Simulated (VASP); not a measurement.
A run of VASP 6.6.1 is set up as follows.

File POSCAR:

```
NaI
1.0
   -0.0904295849      3.2296280330      3.2296280330
    3.2296280330     -0.0904295849      3.2296280330
    3.1391984481      3.1391984481      0.0000000000
Na I
1 1
Direct
    0.0000000000      0.0000000000      0.0000000000
    0.5000000000      0.5000000000      0.5000000000
```

File INCAR.step1:

```
SYSTEM = NaI
PREC = Accurate ; ENCUT = 520
EDIFF = 1E-5 ; ISMEAR = 0
SIGMA = 0.01 ; LREAL = .FALSE.
LASPH = .TRUE. ; NELM = 80
ALGO = Normal ; ISIF = 2
LWAVE = .TRUE. ; LCHARG = .FALSE.
NBANDS = 14 ; GGA = PE
KPAR = 2
```

INCAR.step2

```
SYSTEM = NaI
PREC = Accurate ; ENCUT = 520
EDIFF = 1E-6 ; ISMEAR = 0
SIGMA = 0.01 ; LREAL = .FALSE.
LASPH = .TRUE. ; NELM = 80
ALGO = Normal ; ISIF = 2
LWAVE = .FALSE. ; LCHARG = .FALSE.
GGA = PE ; LHFCALC = .TRUE.
HFSCREEN = 0.2079 ; PRECFOCK = Normal
NBANDS = 14 ; ISTART = 1
KPAR = 2
```

The input KPOINTS:

```
Automatic mesh
0
G
  6 6 6
  0 0 0
```

Potentials or basis: VASP PAW PBE potentials, release 64 (Na_pv, I).

Run with:

```sh
$ cat potpaw_PBE.64/Na_pv/POTCAR potpaw_PBE.64/I/POTCAR > POTCAR
$ cp INCAR.step1 INCAR
$ mpirun -np 2 vasp_std > vasp.out
$ cp INCAR.step2 INCAR
$ mpirun -np 2 vasp_std > vasp.out
```

(1) What does it give for the band gap on the k mesh?

(2) What does it give for the pressure?

Answers

(1) 4.52 eV.

(2) 0.2 GPa.

Caveat: the cell differs from its parent crystal (shear xy strain -5.6%); the PAW data sets were made with another functional, which shifts forces and pressure a little; spin-orbit coupling is left out, which moves the levels of the heavy elements.

Cost: the HSE06 single point behind this (2 atoms in its input) needed 56 min of wall time on 2 MPI ranks of Intel Xeon Platinum 8259CL (Skylake/Cascade Lake). The host was shared with other jobs.
